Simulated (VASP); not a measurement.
# Ba2AgBiS (Cmcm) in VASP: single point with PBE

Aim: the single point of Ba2AgBiS with PBE.

Program: VASP 6.6.1. These are calculated values, not measurements. Logs are shortened: lines on timing, memory, paths and dates and some standing lists are left out, and cuts for length are marked.

## 1. The cell of the first run

It takes space group Cmcm (No. 63, orthorhombic). Conventional cell: a = 4.209 Å, b = 14.534 Å, c = 9.353 Å, α = 90.00°, β = 90.00°, γ = 90.00°. Within 4.0 Å of Ba (site symmetry m) lie 3 Bi at 3.02 to 3.37 Å and 2 Ag at 3.15 Å and 3 Ba at 3.51 to 3.63 Å and 2 S at 3.76 Å. Within 3.7 Å of Bi (site symmetry m2m) lie 2 S at 2.80 Å and 6 Ba at 3.02 to 3.37 Å. Within 3.5 Å of Ag (site symmetry 2/m) lie 2 S at 2.62 Å and 4 Ba at 3.15 Å. S (site symmetry m2m) has 2 Ag at 2.62 Å and 2 Bi at 2.80 Å within 3.5 Å.

## 2. Single point, PBE

Contents of INCAR:

```
PREC = Accurate
ENCUT = 520
EDIFF = 1E-6
ISMEAR = 0
SIGMA = 0.0107
LREAL = False
LASPH = True
NELM = 100
ALGO = Normal
ISIF = 2
LWAVE = False
LCHARG = False
GGA = PE
NBANDS = 63
```

Contents of KPOINTS:

```
regular mesh
0
Gamma
  5 5 2
```

Contents of POSCAR:

```
Ba2AgBiS
1.0
    4.2089850000      0.0000000000      0.0000000000
    2.1044920000     -7.2668840000      0.0000000000
    0.0000000000      0.0000000000     -9.3528280000
Ba Bi Ag S
4 2 2 2
Direct
    0.3437800000      0.3124400000      0.4378500000
    0.6562200000      0.6875600000      0.9378500000
    0.6562200000      0.6875600000      0.5621500000
    0.3437800000      0.3124400000      0.0621500000
    0.2915200000      0.4169600000      0.7500000000
    0.7084800000      0.5830400000      0.2500000000
    0.0000000000      0.0000000000      0.5000000000
    0.0000000000      0.0000000000      0.0000000000
    0.9190300000      0.1619400000      0.7500000000
    0.0809700000      0.8380600000      0.2500000000
```

Potentials or basis: VASP PAW PBE potentials, release 64 (Ba_sv, Bi_d, Ag, S).

Run with:

```bash
cat potpaw_PBE.64/Ba_sv/POTCAR potpaw_PBE.64/Bi_d/POTCAR potpaw_PBE.64/Ag/POTCAR potpaw_PBE.64/S/POTCAR > POTCAR
mpirun -np 1 vasp_std > vasp.out
```

OUTCAR:

```text
PREC = Accurate
   ENCUT = 520
   EDIFF = 1E-6
   ISMEAR = 0
   LREAL = False
   LASPH = True
   NELM = 100
   ISIF = 2
   GGA = PE

 ion  position               nearest neighbor table
   1  0.344  0.312  0.438-   5 3.02   7 3.15   7 3.15   6 3.37   6 3.37   4 3.51   3 3.63   3 3.63
                             9 3.76   9 3.76   3 4.69
   2  0.656  0.688  0.938-   6 3.02   8 3.15   8 3.15   5 3.37   5 3.37   3 3.51   4 3.63   4 3.63
                            10 3.76  10 3.76   4 4.69
   3  0.656  0.688  0.562-   6 3.02   7 3.15   7 3.15   5 3.37   5 3.37   2 3.51   1 3.63   1 3.63
                            10 3.76  10 3.76   1 4.69
   4  0.344  0.312  0.062-   5 3.02   8 3.15   8 3.15   6 3.37   6 3.37   1 3.51   2 3.63   2 3.63
                             9 3.76   9 3.76   2 4.69
   5  0.292  0.417  0.750-   9 2.80   9 2.80   4 3.02   1 3.02   2 3.37   3 3.37   2 3.37   3 3.37

   6  0.708  0.583  0.250-  10 2.80  10 2.80   2 3.02   3 3.02   1 3.37   4 3.37   1 3.37   4 3.37

   7  0.000  0.000  0.500-   9 2.62  10 2.62   1 3.15   3 3.15   3 3.15   1 3.15
   8  0.000  0.000  0.000-   9 2.62  10 2.62   2 3.15   4 3.15   2 3.15   4 3.15
   9  0.919  0.162  0.750-   7 2.62   8 2.62   5 2.80   5 2.80   1 3.76   4 3.76   4 3.76   1 3.76

  10  0.081  0.838  0.250-   7 2.62   8 2.62   6 2.80   6 2.80   3 3.76   2 3.76   2 3.76   3 3.76

  LATTYP: Found a base centered orthorhombic cell.
 ALAT       =     4.2089850000
 B/A-ratio  =     3.4530339262
 C/A-ratio  =     2.2221100812

  Lattice vectors:

 A1 = (   2.1044930000,   7.2668840000,   0.0000000000)
 A2 = (   2.1044920000,  -7.2668840000,   0.0000000000)
 A3 = (   0.0000000000,   0.0000000000,  -9.3528280000)

Analysis of symmetry for initial positions (statically):
=====================================================================
 Subroutine PRICEL returns:
 Original cell was already a primitive cell.

 Routine SETGRP: Setting up the symmetry group for a
 base centered orthorhombic supercell.

 Subroutine GETGRP returns: Found  8 space group operations
 (whereof  4 operations were pure point group operations)
 out of a pool of  8 trial point group operations.

The static configuration has the point symmetry C_2h.
 The point group associated with its full space group is D_2h.

Analysis of symmetry for dynamics (positions and initial velocities):
=====================================================================
 Subroutine PRICEL returns:
 Original cell was already a primitive cell.

 Routine SETGRP: Setting up the symmetry group for a
 base centered orthorhombic supercell.

 Subroutine GETGRP returns: Found  8 space group operations
[... 125 lines left out ...]
   NUPDOWN=      -1.0000    fix difference up-down
   EMIN   =  10.00;   EMAX   =-10.00  energy-range for DOS
   EFERMI =   0.00;   METHOD = LEGACY
   ISMEAR =     0;   SIGMA  =   0.01  broadening in eV -4-tet -1-fermi 0-gaus
   EFERMI_NEDOS =   21; number of points for ismear=-14 and -15
   IALGO  =     38    algorithm
   IMIX   =      4    mixing-type and parameters
     AMIX     =   0.40;   BMIX     =  1.00
     AMIX_MAG =   1.60;   BMIX_MAG =  1.00
  volume/ion in A,a.u.               =      28.61       193.05
  Fermi-wavevector in a.u.,A,eV,Ry     =   1.168413  2.207981 18.574527  1.365189
  Thomas-Fermi vector in A             =   2.304900
   LORBIT       =      0    0 simple, 1 ext, 2 COOP (PROOUT), +10 PAW based schemes
   GGA     = PE    functional components
   LHFCALC =     F    Hartree Fock is set to
   AEXX    =    0.0000 exact exchange contribution
   IVDW    =     0    specifies the selected vdW correction
   LEPSILON=     F    determine dielectric tensor
   LRPA    =     F    only Hartree local field effects (RPA)
 non-spin polarized calculation
 Gauss-broadening in eV      SIGMA  =   0.01
  energy-cutoff  :      520.00
  volume of cell :      286.07
 maximum number of plane-waves:      7734
   NGX = 15   NGY = 29   NGZ = 35

 number of electron     104.0000005 magnetization

 Free energy of the ion-electron system (eV)
  ---------------------------------------------------
  ext. energy  EPLUGINS =         0.00000000
  ---------------------------------------------------
  free energy    TOTEN  =       -27.22844089 eV

  energy without entropy =      -27.22754129  energy(sigma->0) =      -27.22799109

 E-fermi :   5.6538     XC(G=0):  -9.7583

 val. band max:        5.6512979439   @ k =   0.0000   0.0000   0.0000
 cond. band min:       5.6698662203   @ k =   0.0000   0.2000   0.0000
 fundamental gap:      0.0185682764
 Fermi energy:         5.6537919312

 k-point     1 :       0.0000    0.0000    0.0000
  band No.  band energies     occupation
      1     -22.8272      2.00000
      2     -22.7084      2.00000
      3     -22.6540      2.00000
      4     -22.5409      2.00000
      5     -16.9994      2.00000
      6     -16.9927      2.00000
[... 1177 lines left out ...]
     62       7.9256      0.00000
     63       8.7463      0.00000

------------------------ aborting loop because EDIFF is reached ----------------------------------------

  FORCE on cell =-STRESS in cart. coord.  units (eV):
  Direction    XX          YY          ZZ          XY          YZ          ZX
  --------------------------------------------------------------------------------------
  -------------------------------------------------------------------------------------
  Total       24.4152597     21.6269790     26.5920089      0.0000015      0.0000000      0.0000000
  in kB      136.7424562    121.1261430    148.9337679      0.0000083      0.0000000      0.0000000
  external PRESSURE =     135.6007890 kB  Pullay stress =       0.0000000 kB

 VOLUME and BASIS-vectors are now :
 -----------------------------------------------------------------------------
  energy-cutoff  :      520.00
  volume of cell :      286.07
      direct lattice vectors                 reciprocal lattice vectors
     4.208985000  0.000000000  0.000000000     0.237586972  0.068805265  0.000000000
     2.104492000 -7.266884000  0.000000000     0.000000000 -0.137610563  0.000000000
     0.000000000  0.000000000 -9.352828000     0.000000000  0.000000000 -0.106919533

 POSITION                                       TOTAL-FORCE (eV/Angst)
 -----------------------------------------------------------------------------------
      2.10449     -2.27047     -4.09514         0.000000      1.566465      0.896150
      4.20898     -4.99642     -8.77155        -0.000000     -1.566465      0.896150
      4.20898     -4.99642     -5.25769        -0.000000     -1.566465     -0.896150
      2.10449     -2.27047     -0.58128         0.000000      1.566465     -0.896150
      2.10449     -3.03000     -7.01462        -0.000000     -1.256275     -0.000000
      4.20898     -4.23688     -2.33821         0.000000      1.256275     -0.000000
      0.00000      0.00000     -4.67641         0.000000     -0.000000     -0.000000
      0.00000      0.00000      0.00000         0.000000     -0.000000     -0.000000
      4.20898     -1.17680     -7.01462         0.000000      1.668483     -0.000000
      2.10449     -6.09008     -2.33821        -0.000000     -1.668483      0.000000
 -----------------------------------------------------------------------------------
    total drift:                                0.000000     -0.000000     -0.000000

  FREE ENERGIE OF THE ION-ELECTRON SYSTEM (eV)
  ---------------------------------------------------
  free  energy   TOTEN  =       -27.2284408886 eV

  energy  without entropy=      -27.2275412874  energy(sigma->0) =      -27.22799109
```

Run time: 6.3 min. Hardware: 1 thread of Intel Xeon (Emerald Rapids), shared host; peak memory 0.54 GiB.

What came out:

```
Free energy            : -27.2284 eV
Pressure               : 13.6 GPa
Largest force          : 1.805 eV/Å
Band gap on the k mesh : zero (bands 52 and 53 overlap by 0.19 eV)
```

Forces in eV/Å, atoms in the order of the input:
```
Ba   0.000  1.566  0.896
Ba   0.000 -1.566  0.896
Ba   0.000 -1.566 -0.896
Ba   0.000  1.566 -0.896
Bi   0.000 -1.256  0.000
Bi   0.000  1.256  0.000
Ag   0.000  0.000  0.000
Ag   0.000  0.000  0.000
S    0.000  1.668  0.000
S    0.000 -1.668  0.000
```

Caveat: the cell stands under pressure; spin-orbit coupling is left out, which moves the levels of the heavy elements; forces of over 1 eV/Å act on the atoms, so gaps and moduli don't describe the material at rest.
